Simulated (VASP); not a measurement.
Runs of VASP 6.6.1 on SiO. The structure is that of space group F-43m (No. 216), or close to it. The cells are those of the table. The cell was generated, and may not be a known phase.

| task | cell | k mesh | cutoff (eV) | gap on the mesh (eV) | pressure (GPa) | relaxed volume (Å³/atom) |
| --- | --- | --- | --- | --- | --- | --- |
| relaxation of cell and atoms | relaxed from a = 3.201 Å, angles 60.0°, 2 atoms | 6 × 6 × 6 | 600 | 0.02 | 0.4 | 14.23 |
| single point | a = 3.442 Å, angles 60.0°, 2 atoms | 20 × 20 × 20 | 520 | none | 0.1 | - |
| relaxation of cell and atoms | relaxed from a = 3.434 Å, angles 60.0°, 2 atoms | 20 × 20 × 20 | 600 | none | 0.1 | (a) |
| single point | a = 3.434 Å, angles 60.0°, 2 atoms | 6 × 6 × 6 | 520 | none | 0.1 | - |

Alike in all rows: level PBE; potentials or basis VASP PAW PBE potentials, release 64 (Si, O); no spin polarisation; smearing gaussian 0.1 eV.

Q: Fill in the values left out.

A: (a) 14.39.

Caveats: some runs use coarse meshes; the volume moved by over 15 % at a fixed basis, so the end points are rough (at least some runs); the smearing spreads over this small gap (at least some runs).

A k mesh can miss the band edges.

A gap of «none» marks levels without a gap at the run's occupations.

Wall time of the runs with 2 atoms in the input: PBE single point (2 runs), 4.5 to 53 s each; PBE cell relaxation (2 runs), 9.6 to 57 s each. They ran on one MPI rank of AMD EPYC 9R45 (Zen 5). Launch command: `mpirun -np 1 vasp_std > vasp.out`. Each time covers all that its run computed. The hosts were shared, so the times are rough.
